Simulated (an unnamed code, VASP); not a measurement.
## MnS in VASP and in the unnamed code

POSCAR

```
MnS
1.0
    4.0100640951      0.0000000000      0.0000000000
   -2.0050320476      3.4728173772      0.0000000000
    0.0000000000      0.0000000000      6.4632012077
Mn S
2 2
Direct
    0.3333333333      0.6666666667      0.0030169217
    0.6666666667      0.3333333333      0.5030169217
    0.3333333333      0.6666666667      0.3819830783
    0.6666666667      0.3333333333      0.8819830783
```

Contents of INCAR.step1:

```
PREC = Accurate
ENCUT = 520
ISMEAR = 0
SIGMA = 0.02
LREAL = False
LASPH = True
NELM = 150
ISPIN = 2
MAGMOM = 4.76 4.76 0.12 0.12
LMAXMIX = 4
NBANDS = 31
GGA = PE
ALGO = Normal
EDIFF = 1E-4
LWAVE = True
LCHARG = False
```

INCAR.step2

```
PREC = Accurate
ENCUT = 520
EDIFF = 1E-6
ISMEAR = 0
SIGMA = 0.02
LREAL = False
LASPH = True
NELM = 150
ALGO = Normal
ISIF = 2
LWAVE = False
LCHARG = False
ISPIN = 2
MAGMOM = 4.76 4.76 0.12 0.12
LORBIT = 11
LMAXMIX = 4
METAGGA = R2SCAN
LMIXTAU = True
NBANDS = 31
ISTART = 1
```

Contents of KPOINTS:

```
Automatic mesh
0
Gamma
  12 12 4
```

Input for the unnamed code:

```yaml
crystal:
  lattice:
    - [4.0100640844, 0.0, 0.0]
    - [-2.0050320422, 3.4728173679, 0.0]
    - [0.0, 0.0, 6.4632012598]
  atoms:
    - { symbol: Mn, position: [0.3333333333, 0.6666666667, 0.0030169236], spin: 4.76 }
    - { symbol: Mn, position: [0.6666666667, 0.3333333333, 0.5030169236], spin: 4.76 }
    - { symbol: S, position: [0.3333333333, 0.6666666667, 0.3819830764], spin: 0.12 }
    - { symbol: S, position: [0.6666666667, 0.3333333333, 0.8819830764], spin: 0.12 }
basis:
  ecutwfc: 500
kpoints:
  mp_grid: { grid: [12, 12, 4] }
  band_path:
    path:
      - [[0.0, 0.0, 0.0], [0.5, 0.0, 0.0], [0.33333333, 0.33333333, 0.0], [0.0, 0.0, 0.0], [0.0, 0.0, 0.5], [0.5, 0.0, 0.5], [0.33333333, 0.33333333, 0.5], [0.0, 0.0, 0.5]]
      - [[0.5, 0.0, 0.5], [0.5, 0.0, 0.0]]
      - [[0.33333333, 0.33333333, 0.5], [0.33333333, 0.33333333, 0.0]]
    npoints: 14
hamiltonian:
  xc: r2scan
scf:
  occupations: { method: gaussian, width: 0.02 }
  n_extra_bands: 10
output:
  forces: true
  stress: true
  eigenvalues: true
  populations: true
  dos: { projected: true, de: 0.02, nscf_kmesh: { grid: [18, 18, 6] } }
  bader: true
  write_density: true
  write_potential: true
  elf: true
  volumetric_format: npy
magnetization:
  spin_polarized: true
checkpoint:
  read: start.run
  write: ck
  compress: false
  write_wavefunctions: false
  write_every: 100000
```

Alike in both runs: task single point; functional r2SCAN; k mesh 12 × 12 × 4; occupations gaussian, width 0.02 eV; collinear spin.

|  | VASP | unnamed code |
| --- | --- | --- |
| version | VASP 6.6.1 | unnamed code |
| potentials or method | VASP PAW PBE potentials, release 64 (Mn_pv, S) | scalar-relativistic, plane waves, PAW |
| plane-wave cutoff (eV) | 520 | 500 |
| valence electrons in the cell | 38 | 42 |

```tsv
	VASP	unnamed code	unnamed code less VASP
gap on the k mesh at the Fermi level (eV)	0.90	0.91	+0.006
least direct gap on the mesh (eV)	1.34	1.33	-0.011
pressure (GPa)	0.0	0.0	-0.04
net moment per atom (μB)	2.50	2.50	0.000
size of the moment on the site where the two differ most (μB)	4.48	4.33	-0.148
```

VASP's potentials were made for PBE, not for r2SCAN. Site moments also hang on the region over which each program counts them. The functional is the same, so the differences come from potentials, cutoffs and numerics. VASP's potentials hold 38 valence electrons a cell and the unnamed code's 42, so a difference there can come from the potentials and not from the codes. The unnamed code's warnings: moment headroom below auto, saved state not lowest, stability check not made.

Run times:

|  | VASP | unnamed code |
| --- | --- | --- |
| wall time | not given | 238 s |
| run on | 1 core | 1 thread |
| processor | Intel Xeon 8259CL | Arm Neoverse V2 |
| launch command | `mpirun -np 1 vasp_std > vasp.out` | `dft run input.yaml --threads 1 --pin off --max-ram 2560MiB --backend cpu --events-out ev --progress --plain --runs-dir out` |

Each time is that of a single run on a host shared with other jobs, which can slow it. A run may also have computed things that aren't shown. The unnamed code was a development build.
